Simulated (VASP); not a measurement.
Write the native input for VASP 6.6.1 that does the following.

| Item | Value |
| --- | --- |
| Task | single point |
| Functional | PBE |
| Potentials or basis | VASP PAW PBE potentials, release 64 (Ba_sv, Y_sv, Os, O) |
| Cutoff | 520 eV |
| k mesh | 3 × 4 × 3 |
| Occupations | fermi-dirac, width 0.1 eV |
| Spin | no spin polarisation |
| Dipole correction | no |
| Further INCAR settings | ALGO = Normal; EDIFF = 1e-06; NBANDS = 45 |

The structure of BaY2OsO5 lies in POSCAR:

```
BaY2OsO5
1.0
    0.0383460000      5.8106610000      0.0161240000
    3.7941650000      0.0250340000      0.0428290000
    1.8517850000      2.9020020000     -5.7325160000
Ba Y Os O
1 2 1 5
Direct
    0.5247756338      0.0290021429      0.9879516455
    0.1968571076      0.2046005707      0.5863817845
    0.7894822018      0.7949311416      0.3983716255
    0.9997047125      0.5208442457      0.9972935927
    0.3656597639      0.6564874263      0.6844859392
    0.8858170182      0.6981589844      0.7106424761
    0.6226543246      0.3329872563      0.2906558289
    0.0904796183      0.3543421371      0.2878805768
    0.0364959951      0.0305090388      0.9775714770
```

These files were run (other wordings do the same):

INCAR

```
  ALGO = Normal
  EDIFF = 1E-6
  ENCUT = 520
  GGA = PE
  GGA_COMPAT = F
  ISIF = 2
  ISMEAR = -1
  LASPH = T
  LCHARG = T
  LELF = T
  LREAL = F
  LVHAR = T
  LWAVE = F
  NBANDS = 45
  NELM = 120
  PREC = Accurate
  SIGMA = 0.1
```

KPOINTS

```
k-points
0
Gamma
  3 4 3
```

Potentials or basis: VASP PAW PBE potentials, release 64 (Ba_sv, Y_sv, Os, O).

Launch:

```sh
$ cat potpaw_PBE.64/Ba_sv/POTCAR potpaw_PBE.64/Y_sv/POTCAR potpaw_PBE.64/Os/POTCAR potpaw_PBE.64/O/POTCAR > POTCAR
$ mpirun -np 1 vasp_std > vasp.out
```

Results of the run:

```
Pressure               : 5.3 GPa
Largest force          : 1.054 eV/Å
Band gap on the k mesh : zero (bands 35 and 36 overlap by 0.14 eV)
```

Caveat: the k points lie up to 0.43 Å⁻¹ apart; spin-orbit coupling is left out, which moves the levels of the heavy elements; forces of over 1 eV/Å act on the atoms, so gaps and moduli don't describe the material at rest.

It took 3.3 min on 1 thread of Intel Xeon 8481C (shared host), peak memory 0.32 GiB.
